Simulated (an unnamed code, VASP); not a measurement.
**One calculation of WSe2, two programs**

```xyz
6
Lattice="3.3206 0.0000 0.0000 -1.6603 2.8757 0.0000 0.0000 0.0000 15.6166" Properties=species:S:1:pos:R:3 pbc="T T T"
W     0.0000    1.9172    3.9042
W     1.6603    0.9586   11.7125
Se    0.0000    1.9172   10.0339
Se    1.6603    0.9586    2.2256
Se    0.0000    1.9172   13.3910
Se    1.6603    0.9586    5.5827
```

Alike in both runs: functional PBE; k mesh 12 × 12 × 2; occupations gaussian, width 0.02 eV; no spin polarisation.

The unnamed code relaxed the structure, and its values are those at the end. VASP's run is a single point on that final structure, the one shown.

|  | VASP | unnamed code |
| --- | --- | --- |
| version | VASP 6.6.1 | unnamed code |
| potentials or method | VASP PAW PBE potentials, release 64 (W_sv, Se) | scalar-relativistic, plane waves, PAW |
| plane-wave cutoff (eV) | 520 | 420 |
| valence electrons in the cell | 52 | 92 |

```csv
,VASP,unnamed code,unnamed code less VASP
gap on the k mesh at the Fermi level (eV),1.51,1.50,-0.001
least direct gap on the mesh (eV),1.53,1.53,+0.003
pressure (GPa),0.2,0.0,-0.24
rms of the force components (eV/Å),0.019,0.002,-0.0166
```

VASP's potentials hold 52 valence electrons a cell and the unnamed code's 92, so a difference there can come from the potentials and not from the codes.

Neither program's run includes spin-orbit coupling.

Cost of the runs:

|  | unnamed code | VASP |
| --- | --- | --- |
| wall time | 228 s | not given |
| run on | 1 thread | 1 core |
| processor | AMD EPYC (Zen 3) | Intel Xeon Platinum 8488C (Sapphire Rapids) |
| launch command | `dft run input.yaml --threads 1 --pin off --max-ram 2560MiB --backend cpu --events-out ev --progress --plain --runs-dir out` | `mpirun -np 1 vasp_std > vasp.out` |

Each run was timed once on a shared host, so it is rough. The unnamed code's time covers its whole relaxation, of 5 steps. The unnamed code was a development build.
